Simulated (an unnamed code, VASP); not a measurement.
# Two plane-wave programs on Sn2TeS3

```
CELL_PARAMETERS angstrom
2.76266 1.59503 5.41667
-2.76266 1.59503 5.41667
0.00000 -3.19005 5.41667
ATOMIC_POSITIONS crystal
Sn 0.09028 0.09028 0.09028
Sn 0.90972 0.90972 0.90972
Te 0.50000 0.50000 0.50000
S 0.00000 0.50000 0.50000
S 0.50000 0.00000 0.50000
S 0.50000 0.50000 0.00000
```

Change from the starting cell: species swapped into the Zr2AlFe3 type (R-3m, No. 166).

Alike in both runs: task relaxation of cell and atoms; functional PBE; k mesh 6 × 6 × 6; occupations gaussian, width 0.1 eV; no spin polarisation.

|  | VASP | unnamed code |
| --- | --- | --- |
| version | VASP 6.6.1 | unnamed code |
| potentials or method | VASP PAW PBE potentials, release 64 (Sn_d, Te, S) | scalar-relativistic, plane waves, PAW |
| plane-wave cutoff (eV) | 600 | 420 |
| valence electrons in the cell | 52 | 62 |

|  | VASP | unnamed code | unnamed code less VASP |
| --- | --- | --- | --- |
| gap on the k mesh at the Fermi level, each at its own relaxed structure (eV) | none | none | - |
| relaxed volume (Å³/atom) | 26.37 | 26.57 | +0.199 |
| relaxed length of the cell vector where the two differ most in proportion (Å) | 7.964 | 8.009 | +0.0450 |

A gap of «none» marks a metal or a gap that the smearing closes. VASP's potentials hold 52 valence electrons a cell and the unnamed code's 62, so a difference there can come from the potentials and not from the codes.

Neither program's run includes spin-orbit coupling.

Run times:

- unnamed code: 7.3 min of wall time on 1 thread of an Intel Xeon at 2.5 GHz (Skylake/Cascade Lake), started by `dft run input.yaml --threads 1 --pin off --max-ram 2560MiB --backend cpu --events-out ev --progress --plain --runs-dir out`.

Each run was timed once on a host shared with other jobs, which can slow it. The unnamed code's time covers its whole relaxation, of 13 steps. The unnamed code was a development build. These times show the scale of the cost.
